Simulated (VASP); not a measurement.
Write the native input for VASP 6.6.1 that does the following.

```
Task                   : relaxation of cell and atoms
Functional             : LDA
Potentials or basis    : VASP PAW LDA potentials, release 64 (Si, S, Se)
Cutoff                 : 600 eV
k mesh                 : 12 × 12 × 1
Occupations            : fermi-dirac, width 0.02 eV
Spin                   : no spin polarisation
Dipole correction      : yes
Further INCAR settings : ALGO = Normal; EDIFF = 1e-06; IBRION = 2; EDIFFG = -0.005; NSW = 80; ISIF = 3
```

The structure of SiSeS lies in POSCAR:

```
SiSeS
1.0
    3.4059254448      0.0000000000      0.0000000000
   -1.7029627224      2.9496179586      0.0000000000
    0.0000000000      0.0000000000     29.1716634352
Si S Se
1 1 1
Direct
    0.0000000000      0.0000000000      0.3102619601
    0.3333333333      0.6666666667      0.3549364693
    0.6666666667      0.3333333333      0.2603572921
```

The input as run:

INCAR

```
SYSTEM = SiSeS
ALGO = Normal ; DIPOL = 0.5 0.5 0.309
EDIFF = 1E-6 ; EDIFFG = -0.005
ENCUT = 600 ; IBRION = 2
IDIPOL = 3 ; ISIF = 3
ISMEAR = -1 ; LASPH = .TRUE.
LCHARG = .FALSE. ; LDIPOL = .TRUE.
LREAL = .FALSE. ; LWAVE = .FALSE.
NELM = 100 ; NSW = 80
PREC = Accurate ; SIGMA = 0.02
```

KPOINTS

```
k-points
0
G
  12 12 1
  0 0 0
```

Potentials or basis: VASP PAW LDA potentials, release 64 (Si, S, Se).

Command:

```sh
$ cat potpaw_LDA.64/Si/POTCAR potpaw_LDA.64/S/POTCAR potpaw_LDA.64/Se/POTCAR > POTCAR
$ mpirun -np 1 vasp_std > vasp.out
```

Results of the run:

```yaml
Relaxed_cell: a = 3.344 Å, b = 3.344 Å, c = 29.038 Å, α = 90.00°, β = 90.00°, γ = 120.00°
Space_group_after_relaxing_to_0.1_Å: P3m1 (No. 156)
Energy_gained_by_relaxing: 11.9 meV/atom
Ionic_steps: 9
Largest_force_after_relaxing: 0.004 eV/Å
Band_gap_on_the_k_mesh: 0.53 eV (least direct gap 1.36 eV)
```

Caveat: semilocal functionals underestimate gaps, and a narrow one can read as zero.

It took 4.1 min on 1 thread of Intel(R) Xeon(R) 6975P-C (Granite Rapids), on a shared host, peak memory 0.41 GiB.
